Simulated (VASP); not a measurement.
Wanted: the native input for a VASP 6.6.1 run.

| Quantity | Value |
| --- | --- |
| Task | relaxation of cell and atoms |
| Functional | revPBE |
| Potentials or basis | VASP PAW PBE potentials, release 64 (Be) |
| Cutoff | 600 eV |
| k mesh | 6 × 6 × 6 |
| Occupations | fermi-dirac, width 0.1 eV |
| Spin | no spin polarisation |
| Dipole correction | no |
| Further INCAR settings | ALGO = Normal; EDIFF = 1e-07; IBRION = 2; EDIFFG = -0.01; NSW = 80; ISIF = 3 |

The structure of Be lies in POSCAR:

```
Be
1.0
    4.0186902025      0.0000000000      0.0000000000
    0.0000000000      4.0186902025      0.0000000000
    0.0000000000      0.0000000000      4.0186902025
Be
8
Direct
    0.0000000000      0.0000000000      0.0000000000
    0.5000000000      0.5000000000      0.5000000000
    0.2500000000      0.0000000000      0.5000000000
    0.7500000000      0.0000000000      0.5000000000
    0.5000000000      0.2500000000      0.0000000000
    0.5000000000      0.7500000000      0.0000000000
    0.0000000000      0.5000000000      0.2500000000
    0.0000000000      0.5000000000      0.7500000000
```

The input as run:

INCAR

```
  ALGO = Normal
  EDIFF = 1E-7
  EDIFFG = -0.01
  ENCUT = 600
  GGA = RE
  GGA_COMPAT = F
  IBRION = 2
  ISIF = 3
  ISMEAR = -1
  LASPH = T
  LCHARG = F
  LREAL = F
  LWAVE = F
  NELM = 120
  NELMIN = 4
  NSW = 80
  PREC = Accurate
  SIGMA = 0.1
```

KPOINTS

```
k-points
0
Gamma
  6 6 6
```

Potentials or basis: VASP PAW PBE potentials, release 64 (Be).

Run with:

```console
$ cat potpaw_PBE.64/Be/POTCAR > POTCAR
$ mpirun -np 1 vasp_std > vasp.out
```

Results of the run:

```yaml
Relaxed_volume: 8.26 Å³/atom
Relaxed_cell: a = 4.044 Å, b = 4.044 Å, c = 4.044 Å, α = 90.00°, β = 90.00°, γ = 90.00°
Space_group_after_relaxing_to_0.1_Å: Pm-3n (No. 223)
Energy_gained_by_relaxing: 1.0 meV/atom
Ionic_steps: 3
Pressure_after_relaxing: 0.0 GPa
Band_gap_on_the_k_mesh: zero (bands 8 and 9 overlap by 2.43 eV)
```

Caveat: the PAW data sets were made with another functional, which shifts forces and pressure a little.

Run time: 48 s on 1 thread of Intel Xeon 8481C (shared host), peak memory 0.17 GiB.
